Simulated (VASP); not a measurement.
AlGaN2: single point with PBE

AlGaN2:

```
Al N Ga
1.0
     2.92257    0.00000    0.00000
     0.00000    2.92257    0.00000
     0.00000    0.00000    4.13723
Al N Ga
1 2 1
Direct
  0.00000 0.00000 0.00000
  0.00000 0.00000 0.50000
  0.50000 0.50000 0.00000
  0.50000 0.50000 0.50000
```

```
Program                : VASP 6.6.1
Task                   : single point
Functional             : PBE
Potentials or basis    : VASP PAW PBE potentials, release 64 (Al, N, Ga_d)
Cutoff                 : 600 eV
k mesh                 : 6 × 6 × 6
Occupations            : gaussian, width 0.01 eV
Spin                   : no spin polarisation
Dipole correction      : no
Further INCAR settings : ALGO = Normal; EDIFF = 1e-06; NBANDS = 21
```

| Item | Value |
| --- | --- |
| Pressure | 7.5 GPa |
| Band gap on the k mesh | 1.17 eV (least direct gap 2.31 eV) |

Stress tensor (GPa, compression positive):
```
7.54 0.00 0.00
0.00 7.54 0.00
0.00 0.00 7.37
```

Levels at points of the mesh, in eV from the valence-band top:
```
           k point  band 11  band 12  band 13  band 14  band 15  band 16
(0.00, 0.00, 0.00)    -0.29    -0.29    -0.29     2.02     4.35     6.34
(0.50, 0.00, 0.00)    -3.60    -1.25    -0.15     7.27     7.34     8.55
(0.50, 0.50, 0.00)    -2.97    -2.97    -2.84     1.17     3.81     6.54
(0.00, 0.00, 0.50)    -1.93    -1.55    -1.55     5.47     6.69     7.30
(0.50, 0.00, 0.50)    -1.02    -0.09     0.00     5.28     5.40     9.68
(0.50, 0.50, 0.50)    -5.25    -4.58    -3.95     5.85     7.21    10.03
```

Run time: 23 s on 1 thread of Intel Xeon 8481C, on a shared host, peak memory 0.18 GiB.

Caveat: the cell stands under pressure. A k mesh can miss the band edges.
